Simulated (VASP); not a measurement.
# Sb2Se3 (P2_1/m) in VASP: notebook

Runs on Sb2Se3. Level: PBE. Tasks: single point, relaxation of shape and atoms at fixed volume.

Everything below comes from runs of VASP 6.6.1. Logs are shortened: lines on timing, memory, paths and dates and some standing lists are left out, and cuts for length are marked.

## (1) The cell of the first run

Symmetry: P2_1/m, No. 11, monoclinic system. The conventional cell has a = 7.520 Å, b = 4.062 Å, c = 10.216 Å, α = 90.00°, β = 90.48°, γ = 90.00°. Sb (site symmetry m) has 6 Se at 2.73 to 3.23 Å within 3.6 Å. Within 3.7 Å of Sb (site symmetry m) lie 6 Se at 2.77 to 3.04 Å. Within 3.6 Å of Se (site symmetry m) lie 5 Sb at 2.73 to 3.12 Å. Se (site symmetry m) has 4 Sb at 2.78 to 3.23 Å within 3.7 Å. Within 3.7 Å of Se (site symmetry m) lie 3 Sb at 2.77 to 2.81 Å.

## (2) Single point, PBE

The input, INCAR:

```
  PREC = Accurate
  ENCUT = 500
  EDIFF = 1E-6
  ISMEAR = 0
  SIGMA = 0.02
  LREAL = False
  LASPH = True
  NELM = 120
  ALGO = Normal
  ISIF = 2
  LWAVE = False
  LCHARG = False
  GGA = PE
  NBANDS = 39
  GGA_COMPAT = False
```

The input, KPOINTS:

```
regular mesh
0
Gamma
  6 10 4
```

The input, POSCAR:

```
Sb2Se3
1.0
    7.5199479203      0.0000000000     -0.0067177305
    0.0000000000      4.0617145449      0.0000000000
   -0.0760949941      0.0000000000     10.2153794743
Sb Se
4 6
Direct
    0.2458151637      0.7500000000      0.9790091904
    0.0877257907      0.2500000000      0.6485229731
    0.7541848363      0.2500000000      0.0209908096
    0.9122742093      0.7500000000      0.3514770269
    0.9387398211      0.7500000000      0.8347769450
    0.4039592899      0.2500000000      0.8355992994
    0.2302596943      0.7500000000      0.4908515211
    0.0612601789      0.2500000000      0.1652230550
    0.5960407101      0.7500000000      0.1644007006
    0.7697403057      0.2500000000      0.5091484789
```

Potentials or basis: VASP PAW PBE potentials, release 64 (Sb, Se).

The run is started by

```console
$ cat potpaw_PBE.64/Sb/POTCAR potpaw_PBE.64/Se/POTCAR > POTCAR
$ mpirun -np 1 vasp_std > vasp.out
```

OUTCAR:

```text
PREC = Accurate
   ENCUT = 500
   EDIFF = 1E-6
   ISMEAR = 0
   LREAL = False
   LASPH = True
   NELM = 120
   ISIF = 2
   GGA = PE

 ion  position               nearest neighbor table
   1  0.246  0.750  0.979-   5 2.73   6 2.78   6 2.78   8 3.12   8 3.12   9 3.23
   2  0.088  0.250  0.649-  10 2.77   7 2.81   7 2.81   5 3.01   5 3.01   6 3.04
   3  0.754  0.250  0.021-   8 2.73   9 2.78   9 2.78   5 3.12   5 3.12   6 3.23
   4  0.912  0.750  0.351-   7 2.77  10 2.81  10 2.81   8 3.01   8 3.01   9 3.04
   5  0.939  0.750  0.835-   1 2.73   2 3.01   2 3.01   3 3.12   3 3.12
   6  0.404  0.250  0.836-   1 2.78   1 2.78   2 3.04   3 3.23
   7  0.230  0.750  0.491-   4 2.77   2 2.81   2 2.81
   8  0.061  0.250  0.165-   3 2.73   4 3.01   4 3.01   1 3.12   1 3.12
   9  0.596  0.750  0.164-   3 2.78   3 2.78   4 3.04   1 3.23
  10  0.770  0.250  0.509-   2 2.77   4 2.81   4 2.81

  LATTYP: Found a simple monoclinic cell.
 ALAT       =     7.5199509208
 B/A-ratio  =     0.5401251401
 C/A-ratio  =     1.3584746757
 COS(beta)  =    -0.0083421485

  Lattice vectors:

 A1 = (   7.5199479203,   0.0000000000,  -0.0067177305)
 A2 = (   0.0000000000,   4.0617145449,   0.0000000000)
 A3 = (  -0.0760949941,   0.0000000000,  10.2153794743)

Analysis of symmetry for initial positions (statically):
=====================================================================
 Subroutine PRICEL returns:
 Original cell was already a primitive cell.

 Routine SETGRP: Setting up the symmetry group for a
 simple monoclinic supercell.

 Subroutine GETGRP returns: Found  4 space group operations
 (whereof  2 operations were pure point group operations)
 out of a pool of  4 trial point group operations.

The static configuration has the point symmetry S_2 .
 The point group associated with its full space group is C_2h.

Analysis of symmetry for dynamics (positions and initial velocities):
=====================================================================
 Subroutine PRICEL returns:
 Original cell was already a primitive cell.

 Routine SETGRP: Setting up the symmetry group for a
 simple monoclinic supercell.

 Subroutine GETGRP returns: Found  4 space group operations
 (whereof  2 operations were pure point group operations)
 out of a pool of  4 trial point group operations.

The dynamic configuration has the point symmetry S_2 .
 The point group associated with its full space group is C_2h.

 Subroutine INISYM returns: Found  4 space group operations
 (whereof  2 operations are pure point group operations),
 and found     1 'primitive' translations

----------------------------------------------------------------------------------------

                                     Primitive cell

  volume of cell :     312.0153

  direct lattice vectors                    reciprocal lattice vectors
     7.519947920  0.000000000 -0.006717730     0.132980529  0.000000000  0.000990580
     0.000000000  4.061714545  0.000000000     0.000000000  0.246201447  0.000000000
    -0.076094994  0.000000000 10.215379474     0.000087449  0.000000000  0.097892267

  length of vectors
     7.519950921  4.061714545 10.215662889     0.132984219  0.246201447  0.097892306

  position of ions in fractional coordinates (direct lattice)
     0.245815164  0.750000000  0.979009190
     0.087725791  0.250000000  0.648522973
     0.754184836  0.250000000  0.020990810
     0.912274209  0.750000000  0.351477027
     0.938739821  0.750000000  0.834776945
     0.403959290  0.250000000  0.835599299
     0.230259694  0.750000000  0.490851521
     0.061260179  0.250000000  0.165223055
     0.596040710  0.750000000  0.164400701
     0.769740306  0.250000000  0.509148479

  ion indices of the primitive-cell ions
   primitive index   ion index
                 1           1
                 2           2
                 3           3
                 4           4
                 5           5
                 6           6
                 7           7
                 8           8
                 9           9
                10          10

----------------------------------------------------------------------------------------

 KPOINTS: regular mesh

Automatic generation of k-mesh.
 Grid dimensions read from file:
 generate k-points for:    6   10    4

 Generating k-lattice:

  Cartesian coordinates                     Fractional coordinates (reciprocal lattice)
     0.022163422  0.000000000  0.000165097     0.166666667  0.000000000  0.000000000
     0.000000000  0.024620145  0.000000000     0.000000000  0.100000000  0.000000000
     0.000021862  0.000000000  0.024473067     0.000000000  0.000000000  0.250000000

  Length of vectors
     0.022164036  0.024620145  0.024473077

  Shift w.r.t. Gamma in fractional coordinates (k-lattice)
     0.000000000  0.000000000  0.000000000

 Subroutine IBZKPT returns following result:
 ===========================================

 Found     84 irreducible k-points:

 Following reciprocal coordinates:
            Coordinates               Weight
  0.000000  0.000000  0.000000      1.000000
  0.166667  0.000000 -0.000000      2.000000
  0.333333  0.000000 -0.000000      2.000000
  0.500000  0.000000 -0.000000      1.000000
  0.000000  0.100000  0.000000      2.000000
  0.166667  0.100000 -0.000000      4.000000
[... 16 lines left out ...]
  0.333333  0.500000 -0.000000      2.000000
  0.500000  0.500000 -0.000000      1.000000
 [... further k-points ...]
   k-points           NKPTS =     84   k-points in BZ     NKDIM =     84   number of bands    NBANDS=     39
   number of dos      NEDOS =    301   number of ions     NIONS =     10
   total plane-waves  NPLWV = 134400
   dimension x,y,z NGX =    56 NGY =   30 NGZ =   80
   dimension x,y,z NGXF=   112 NGYF=   60 NGZF=  160
   ions per type =               4   6
   NGX,Y,Z   is equivalent  to a cutoff of  12.38, 12.28, 13.02 a.u.
   NGXF,Y,Z  is equivalent  to a cutoff of  24.76, 24.56, 26.04 a.u.
 SYSTEM =  unknown system
   PREC   = accura    normal or accurate (medium, high low for compatibility)
   ISTART =      0    job   : 0-new  1-cont  2-samecut
   ICHARG =      2    charge: 1-file 2-atom 10-const
   ISPIN  =      1    spin polarized calculation?
   LNONCOLLINEAR =      F non collinear calculations
   LSORBIT =      F    spin-orbit coupling
   LASPH  =      T    aspherical Exc in radial PAW
   ENCUT  =  500.0 eV  36.75 Ry    6.06 a.u.  13.71  7.41 18.63*2*pi/ulx,y,z
   NELM   =    120;   NELMIN=  2; NELMDL= -5     # of ELM steps
   EDIFF  = 0.1E-05   stopping-criterion for ELM
   LREAL  =      F    real-space projection
   EDIFFG = 0.1E-04   stopping-criterion for IOM
   NSW    =      0    number of steps for IOM
   IBRION =     -1    ionic relax: 0-MD 1-quasi-New 2-CG
   NFREE  =      0    steps in history (QN), initial steepest desc. (CG)
   ISIF   =      2    stress and relaxation
   ISYM   =      2    0-nonsym 1-usesym 2-fastsym
   POTIM  = 0.5000    time-step for ionic-motion
   TEBEG  =    0.0;   TEEND  =   0.0 temperature during run
   PSTRESS=    0.0 pullay stress
   NELECT =      56.0000    total number of electrons
   NUPDOWN=      -1.0000    fix difference up-down
   EMIN   =  10.00;   EMAX   =-10.00  energy-range for DOS
   EFERMI =   0.00;   METHOD = LEGACY
   ISMEAR =     0;   SIGMA  =   0.02  broadening in eV -4-tet -1-fermi 0-gaus
   EFERMI_NEDOS =   21; number of points for ismear=-14 and -15
   IALGO  =     38    algorithm
   IMIX   =      4    mixing-type and parameters
     AMIX     =   0.40;   BMIX     =  1.00
     AMIX_MAG =   1.60;   BMIX_MAG =  1.00
  volume/ion in A,a.u.               =      31.20       210.56
  Fermi-wavevector in a.u.,A,eV,Ry     =   0.923448  1.745063 11.602441  0.852755
  Thomas-Fermi vector in A             =   2.049085
   LORBIT       =      0    0 simple, 1 ext, 2 COOP (PROOUT), +10 PAW based schemes
   GGA     = PE    functional components
   LHFCALC =     F    Hartree Fock is set to
   AEXX    =    0.0000 exact exchange contribution
   IVDW    =     0    specifies the selected vdW correction
   LEPSILON=     F    determine dielectric tensor
   LRPA    =     F    only Hartree local field effects (RPA)
 non-spin polarized calculation
 Gauss-broadening in eV      SIGMA  =   0.02
  energy-cutoff  :      500.00
  volume of cell :      312.02
 maximum number of plane-waves:      7953
   NGX = 27   NGY = 15   NGZ = 37

 number of electron      56.0000000 magnetization

 Free energy of the ion-electron system (eV)
  ---------------------------------------------------
  ext. energy  EPLUGINS =         0.00000000
  ---------------------------------------------------
  free energy    TOTEN  =       -40.26456397 eV

  energy without entropy =      -40.26456397  energy(sigma->0) =      -40.26456397

 E-fermi :   3.5299     XC(G=0):  -8.5769

 val. band max:        3.4033239681   @ k =   0.0000   0.0000   0.2500
 cond. band min:       3.9873946118   @ k =   0.0000   0.0000   0.5000
 fundamental gap:      0.5840706436
 Fermi energy:         3.5299235181

 k-point     1 :       0.0000    0.0000    0.0000
  band No.  band energies     occupation
      1     -10.4682      2.00000
      2      -9.8221      2.00000
      3      -9.5702      2.00000
      4      -9.0762      2.00000
      5      -8.9932      2.00000
      6      -8.9152      2.00000
[... 31 lines left out ...]
     38       6.6543      0.00000
     39       7.1812      0.00000

 k-point     2 :       0.1667    0.0000   -0.0000
  band No.  band energies     occupation
      1     -10.4420      2.00000
      2      -9.8198      2.00000
      3      -9.5937      2.00000
      4      -9.1176      2.00000
      5      -8.9754      2.00000
      6      -8.9254      2.00000
[... 913 lines left out ...]
     38       7.0421      0.00000
     39       7.6936      0.00000

 k-point    24 :       0.5000    0.5000   -0.0000
  band No.  band energies     occupation
      1      -9.1772      2.00000
      2      -9.1772      2.00000
      3      -8.9377      2.00000
      4      -8.9377      2.00000
      5      -8.9310      2.00000
      6      -8.9310      2.00000
[... 31 lines left out ...]
     38       6.9627      0.00000
     39       7.5424      0.00000

 [... further k-points ...]

------------------------ aborting loop because EDIFF is reached ----------------------------------------

  FORCE on cell =-STRESS in cart. coord.  units (eV):
  Direction    XX          YY          ZZ          XY          YZ          ZX
  --------------------------------------------------------------------------------------
  -------------------------------------------------------------------------------------
  Total       -0.0208270     -0.0055236     -0.0392919      0.0000000      0.0000000      0.0014991
  in kB       -0.1069452     -0.0283633     -0.2017614      0.0000000      0.0000000      0.0076976
  external PRESSURE =      -0.1123566 kB  Pullay stress =       0.0000000 kB

 VOLUME and BASIS-vectors are now :
 -----------------------------------------------------------------------------
  energy-cutoff  :      500.00
  volume of cell :      312.02
      direct lattice vectors                 reciprocal lattice vectors
     7.519947920  0.000000000 -0.006717730     0.132980529  0.000000000  0.000990580
     0.000000000  4.061714545  0.000000000     0.000000000  0.246201447  0.000000000
    -0.076094994  0.000000000 10.215379474     0.000087449  0.000000000  0.097892267

 POSITION                                       TOTAL-FORCE (eV/Angst)
 -----------------------------------------------------------------------------------
      1.77402      3.04629      9.99930        -0.001926      0.000000      0.032231
      0.61034      1.01543      6.62432         0.007751      0.000000      0.026964
      5.66983      1.01543      0.20936         0.001926      0.000000     -0.032231
      6.83351      3.04629      3.58434        -0.007751      0.000000     -0.026964
      6.99575      3.04629      8.52126        -0.010240      0.000000     -0.009149
      2.97417      1.01543      8.53325         0.004015      0.000000     -0.015930
      1.69419      3.04629      5.01269         0.010004      0.000000      0.004497
      0.44810      1.01543      1.68740         0.010240     -0.000000      0.009149
      4.46969      3.04629      1.67541        -0.004015      0.000000      0.015930
      5.74966      1.01543      5.19597        -0.010004      0.000000     -0.004497
 -----------------------------------------------------------------------------------
    total drift:                                0.000000      0.000000     -0.000000

  FREE ENERGIE OF THE ION-ELECTRON SYSTEM (eV)
  ---------------------------------------------------
  free  energy   TOTEN  =       -40.2645639727 eV

  energy  without entropy=      -40.2645639727  energy(sigma->0) =      -40.26456397
```

It took 8.5 min on 1 thread of AMD EPYC 9R45 (Zen 5), shared host; peak memory 0.83 GiB.

Results:

```
Free energy            : -40.2646 eV
Pressure               : 0.0 GPa
Largest force          : 0.032 eV/Å
Band gap on the k mesh : 0.58 eV (least direct gap 0.67 eV)
```

Forces in eV/Å, atoms in the order of the input:
```
Sb  -0.002  0.000  0.032
Sb   0.008  0.000  0.027
Sb   0.002  0.000 -0.032
Sb  -0.008  0.000 -0.027
Se  -0.010  0.000 -0.009
Se   0.004  0.000 -0.016
Se   0.010  0.000  0.004
Se   0.010  0.000  0.009
Se  -0.004  0.000  0.016
Se  -0.010  0.000 -0.004
```

Caveat: semilocal functionals underestimate gaps, and a narrow one can read as zero; spin-orbit coupling is left out, which moves the levels of the heavy elements. A k mesh can miss the band edges.

(Continued in part 2 of 2.)
